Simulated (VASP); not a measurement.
Here is a VASP 6.6.1 calculation.

File INCAR:

```
SYSTEM = KI
  ALGO = Normal
  EDIFF = 1E-7
  EDIFFG = -0.005
  ENCUT = 500
  GGA = PE
  GGA_COMPAT = .False.
  IBRION = 2
  ISIF = 3
  ISMEAR = 0
  LASPH = .True.
  LCHARG = .False.
  LREAL = .False.
  LWAVE = .False.
  NELM = 120
  NELMIN = 4
  NSW = 100
  PREC = Accurate
  SIGMA = 0.02
```

File KPOINTS:

```
k-points
0
Gamma
  6 6 6
  0 0 0
```

File POSCAR:

```
KI
1.0
    0.0000000000      3.5245500000      3.5245500000
    3.5245500000      0.0000000000      3.5245500000
    3.5245500000      3.5245500000      0.0000000000
K I
1 1
Direct
    0.0000000000      0.0000000000      0.0000000000
    0.5000000000      0.5000000000      0.5000000000
```

Potentials or basis: VASP PAW PBE potentials, release 64 (K_sv, I).

Launch:

```console
$ cat potpaw_PBE.64/K_sv/POTCAR potpaw_PBE.64/I/POTCAR > POTCAR
$ mpirun -np 1 vasp_std > vasp.out
```

Task: What does it give for the relaxed volume?

Result: 46.42 Å³/atom.

Task: Predict the relaxed cell.

Result: a = 5.083 Å, b = 5.083 Å, c = 5.083 Å, α = 60.00°, β = 60.00°, γ = 60.00°.

Final structure:
```
CELL_PARAMETERS angstrom
0.00000 3.59388 3.59388
3.59388 0.00000 3.59388
3.59388 3.59388 0.00000
ATOMIC_POSITIONS crystal
K 0.00000 0.00000 0.00000
I 0.50000 0.50000 0.50000
```

 PBE usually gives volumes a little too large and moduli too small.

Time and hardware: the PBE cell relaxation behind this (2 atoms in its input) needed 54 s of wall time on one MPI rank of Intel Xeon 8481C. The host was shared, so the time is rough.
